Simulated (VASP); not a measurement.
A run of VASP 6.6.1 is set up as follows.

INCAR

```
  PREC = Accurate
  ENCUT = 400
  EDIFF = 1E-6
  ISMEAR = 0
  SIGMA = 0.005
  LREAL = False
  LASPH = True
  NELM = 200
  ALGO = Normal
  ISIF = 2
  LWAVE = False
  LCHARG = True
  ISPIN = 2
  MAGMOM = 0.5
  LORBIT = 11
  GGA = CA
  LELF = True
  LVHAR = True
  NBANDS = 14
  GGA_COMPAT = False
  NELMDL = -8
```

File KPOINTS:

```
Automatic mesh
0
Gamma
  1 1 1
```

POSCAR

```
Cs
1.0
   10.5000000000      0.0000000000      0.0000000000
    0.0000000000     11.0000000000      0.0000000000
    0.0000000000      0.0000000000     11.5000000000
Cs
1
Direct
    0.5000000000      0.5045454500      0.5000000000
```

Potentials or basis: VASP PAW LDA potentials, release 64 (Cs_sv).

The run is started by

```bash
$ cat potpaw_LDA.64/Cs_sv/POTCAR > POTCAR
$ mpirun -np 1 vasp_gam > vasp.out
```

Estimate the site moments.

Cs +0.03 μB.

Predict the gap between the frontier levels.

0.47 eV.

Predict the net moment.

1.00 μB per cell.

Caveat: spin-orbit coupling is left out, which moves the levels of the heavy elements.

Time and hardware: the LDA single point behind this needed 47 s (wall time) on one MPI rank of AMD EPYC 9R45 (Zen 5). The host was shared, so the time is rough.
